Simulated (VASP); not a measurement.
A run of VASP 6.6.1:

Contents of INCAR:

```
ALGO = Normal
EDIFF = 1E-6
ENCUT = 600
GGA = PE
GGA_COMPAT = False
ISIF = 2
ISMEAR = 0
IVDW = 13
LASPH = True
LCHARG = False
LREAL = False
LWAVE = False
NBANDS = 11
NELM = 120
PREC = Accurate
SIGMA = 0.01
```

File KPOINTS:

```
k-points
0
Gamma
  4 4 4
```

File POSCAR:

```
MgSe
1.0
    0.0000000000      2.9689276942      2.9689276942
    2.9689276942      0.0000000000      2.9689276942
    2.9689276942      2.9689276942      0.0000000000
Mg Se
1 1
Direct
    0.0000000000      0.0000000000      0.0000000000
    0.2500000000      0.2500000000      0.2500000000
```

Potentials or basis: VASP PAW PBE potentials, release 64 (Mg, Se).

The run is started by

```bash
$ cat potpaw_PBE.64/Mg/POTCAR potpaw_PBE.64/Se/POTCAR > POTCAR
$ mpirun -np 1 vasp_std > vasp.out
```

Hardware: 1 thread of Intel Xeon 8259CL, on a shared host.

Estimate the wall time of this run.

Wall time 16 s on 1 thread of Intel Xeon 8259CL, with other jobs on the host, peak memory 0.2 GiB. Counts: scf iterations 13, k points 8.
